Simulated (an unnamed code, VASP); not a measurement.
# Ga3Te2O in VASP and in the unnamed code

```
Ga Te O
1.0
     6.91514    0.00000    0.00000
    -3.45757    5.98869    0.00000
     0.00000    0.00000    4.19193
Ga Te O
3 2 1
Cartesian
  3.4576 0.0000 2.0960
  1.7288 2.9943 2.0960
  -1.7288 2.9943 2.0960
  0.0000 3.9925 0.0000
  3.4576 1.9962 0.0000
  0.0000 0.0000 0.0000
```

Change from the starting cell: species swapped into the DyB2Ru3 type (P6/mmm, No. 191).

Alike in both runs: functional PBE; k mesh 6 × 6 × 10; occupations gaussian, width 0.1 eV; no spin polarisation.

The unnamed code relaxed the structure, and its values are those at the end. VASP's run is a single point on that final structure, the one shown.

|  | VASP | unnamed code |
| --- | --- | --- |
| version | VASP 6.6.1 | unnamed code |
| potentials or method | VASP PAW PBE potentials, release 64 (Ga_d, Te, O) | scalar-relativistic, plane waves, PAW |
| plane-wave cutoff (eV) | 520 | 420 |
| valence electrons in the cell | 57 | 77 |

```csv
,VASP,unnamed code,unnamed code less VASP
gap on the k mesh at the Fermi level (eV),none,none,-
pressure (GPa),0.0,0.0,-0.03
```

A gap of «none» marks a metal or a gap that the smearing closes. VASP's potentials hold 57 valence electrons a cell and the unnamed code's 77, so a difference there can come from the potentials and not from the codes.

Neither program's run includes spin-orbit coupling.

Cost of the runs:

|  | VASP | unnamed code |
| --- | --- | --- |
| wall time | not given | 241 s |
| run on | 1 core | 1 thread |
| processor | virtual AMD Turin | Intel Xeon at 2.5 GHz (Skylake/Cascade Lake) |
| launch command | `mpirun -np 1 vasp_std > vasp.out` | `dft run input.yaml --threads 1 --pin off --max-ram 2560MiB --backend cpu --events-out ev --progress --plain --runs-dir out` |

Each run was timed once on a host shared with other jobs, which can slow it. The unnamed code's time covers its whole relaxation, of 5 steps. The unnamed code was a development build.
